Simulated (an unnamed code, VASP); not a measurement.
One calculation of WSe2, two programs

The input INCAR:

```
SYSTEM = WSe2
PREC = Accurate
ENCUT = 520
EDIFF = 1E-7
ISMEAR = 0
SIGMA = 0.05
LREAL = .False.
LASPH = .True.
NELM = 60
ALGO = Normal
ISIF = 2
LWAVE = .False.
LCHARG = .False.
GGA = PS
NBANDS = 35
```

The input KPOINTS:

```
regular mesh
0
Gamma
  12 12 2
  0 0 0
```

POSCAR

```
WSe2
1.0
    3.2711504299      0.0000000000      0.0000000000
   -1.6355752149      2.8328993719      0.0000000000
    0.0000000000      0.0000000000     13.2206659015
W Se
2 4
Direct
    0.4697202217      0.7665087985      0.2500000000
    0.5302797783      0.2334912015      0.7500000000
    0.1972252672      0.5670286470      0.6233861490
    0.8027747328      0.4329713530      0.1233861490
    0.1972252672      0.5670286470      0.8766138510
    0.8027747328      0.4329713530      0.3766138510
```

Input for the unnamed code:

```yaml
crystal:
  lattice:
    - [3.2711504299, 0.0, 0.0]
    - [-1.6355752149, 2.8328993719, 0.0]
    - [0.0, 0.0, 13.2206659015]
  atoms:
    - { symbol: W, position: [0.4697202217, 0.7665087985, 0.25] }
    - { symbol: W, position: [0.5302797783, 0.2334912015, 0.75] }
    - { symbol: Se, position: [0.1972252672, 0.567028647, 0.623386149] }
    - { symbol: Se, position: [0.8027747328, 0.432971353, 0.123386149] }
    - { symbol: Se, position: [0.1972252672, 0.567028647, 0.876613851] }
    - { symbol: Se, position: [0.8027747328, 0.432971353, 0.376613851] }
basis:
  ecutwfc: 420
kpoints:
  mp_grid: { grid: [12, 12, 2] }
hamiltonian:
  xc: pbesol
scf:
  occupations: { method: gaussian, width: 0.05 }
output:
  forces: true
  stress: true
  eigenvalues: true
```

Change from the starting cell: mode 4 (19.3 1/cm) frozen in, largest displacement +0.400 Å.

Alike in both runs: task single point; functional PBEsol; k mesh 12 × 12 × 2; occupations gaussian, width 0.05 eV; no spin polarisation.

```csv
,VASP,unnamed code
version,VASP 6.6.1,unnamed code
potentials or method,"VASP PAW PBE potentials, release 64 (W_sv, Se)","scalar-relativistic, plane waves, PAW"
plane-wave cutoff (eV),520,420
valence electrons in the cell,52,92
```

The unnamed code gave:

| Property | Result |
| --- | --- |
| gap on the k mesh at the Fermi level (eV) | 0.99 |
| least direct gap on the mesh (eV) | 1.62 |
| pressure (GPa) | 0.5 |
| traceless stress, the component that is largest in VASP (GPa) | 0.69 |
| rms of the force components (eV/Å) | 0.058 |

What did VASP give for the same quantities?

gap on the k mesh at the Fermi level (eV): 0.99; least direct gap on the mesh (eV): 1.62; pressure (GPa): 0.9; traceless stress, the component that is largest in VASP (GPa): 0.80; rms of the force components (eV/Å): 0.042.

VASP's potentials were made for PBE, not for PBEsol. Atom by atom the forces differ by 0.028 eV/Å (rms over components). With one functional, cell and mesh, what is left measures potentials, basis and numerics. VASP's potentials hold 52 valence electrons a cell and the unnamed code's 92, so a difference there can come from the potentials and not from the codes.

Neither program's run includes spin-orbit coupling.

Time and hardware:

- unnamed code: 34 s of wall time on 2 threads of an Arm Neoverse V1, started by `dft run input.yaml --threads 2 --pin off --max-ram 5120MiB --backend cpu --events-out ev --progress --plain --runs-dir out`.

Each time is that of a single run on a shared host, so it is rough. A time includes anything else that the run computed. The unnamed code was a development build.
